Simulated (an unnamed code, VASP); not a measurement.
**TePdSe in VASP and in the unnamed code**

Contents of INCAR:

```
SYSTEM = TePdSe
  PREC = Accurate
  ENCUT = 520
  EDIFF = 1E-7
  ISMEAR = 0
  SIGMA = 0.01
  LREAL = .FALSE.
  LASPH = .TRUE.
  NELM = 80
  ALGO = Normal
  ISIF = 2
  LWAVE = .FALSE.
  LCHARG = .FALSE.
  LDIPOL = .TRUE.
  IDIPOL = 3
  DIPOL = 0.5 0.5 0.296
  GGA = PS
  NBANDS = 18
```

The input KPOINTS:

```
Automatic mesh
0
G
  6 6 1
  0 0 0
```

File POSCAR:

```
TePdSe
1.0
    3.8429870196      0.0000000000      0.0000000000
   -1.9214935098      3.3281243854      0.0000000000
    0.0000000000      0.0000000000     30.3684122128
Pd Se Te
1 1 1
Direct
    0.0000000000      0.0000000000      0.2978295464
    0.3333333333      0.6666666667      0.3402734781
    0.6666666667      0.3333333333      0.2509786902
```

Input for the unnamed code:

```yaml
crystal:
  lattice:
    - [3.8429870196, 0.0, 0.0]
    - [-1.9214935098, 3.3281243854, 0.0]
    - [0.0, 0.0, 30.3684122128]
  atoms:
    - { symbol: Pd, position: [0.0, 0.0, 0.2978295464] }
    - { symbol: Se, position: [0.3333333333, 0.6666666667, 0.3402734781] }
    - { symbol: Te, position: [0.6666666667, 0.3333333333, 0.2509786902] }
  periodic: [true, true, false]
kpoints:
  mp_grid: { grid: [6, 6, 1] }
hamiltonian:
  xc: pbesol
scf:
  occupations: { method: fixed }
  n_extra_bands: 4
output:
  forces: true
  stress: true
  eigenvalues: true
```

Alike in both runs: task single point; functional PBEsol; k mesh 6 × 6 × 1; no spin polarisation.

```csv
,VASP,unnamed code
version,VASP 6.6.1,unnamed code
potentials or method,"VASP PAW PBE potentials, release 64 (Pd, Se, Te)","plane waves, PAW"
plane-wave cutoff (eV),520,420
occupations,"gaussian, width 0.01 eV",fixed
valence electrons in the cell,22,50
```

|  | VASP | unnamed code | unnamed code less VASP |
| --- | --- | --- | --- |
| gap on the k mesh at the Fermi level (eV) | 0.43 | 0.44 | +0.006 |
| rms of the force components (eV/Å) | 0.166 | 0.166 | -0.0004 |

VASP's potentials were made for PBE, not for PBEsol. Atom by atom the forces differ by 0.003 eV/Å (rms over components). VASP's potentials hold 22 valence electrons a cell and the unnamed code's 50, so a difference there can come from the potentials and not from the codes.

Spin-orbit coupling is off throughout.

Run times:

- unnamed code: 4.5 s of wall time on 4 threads of an Arm Neoverse N1, started by `dft run input.yaml --threads 4 --pin off --max-ram 4608MiB --backend cpu --events-out ev --progress --plain --runs-dir out`.

Each run was timed once on a shared host, so it is rough. A time includes anything else that the run computed. The unnamed code was a development build.
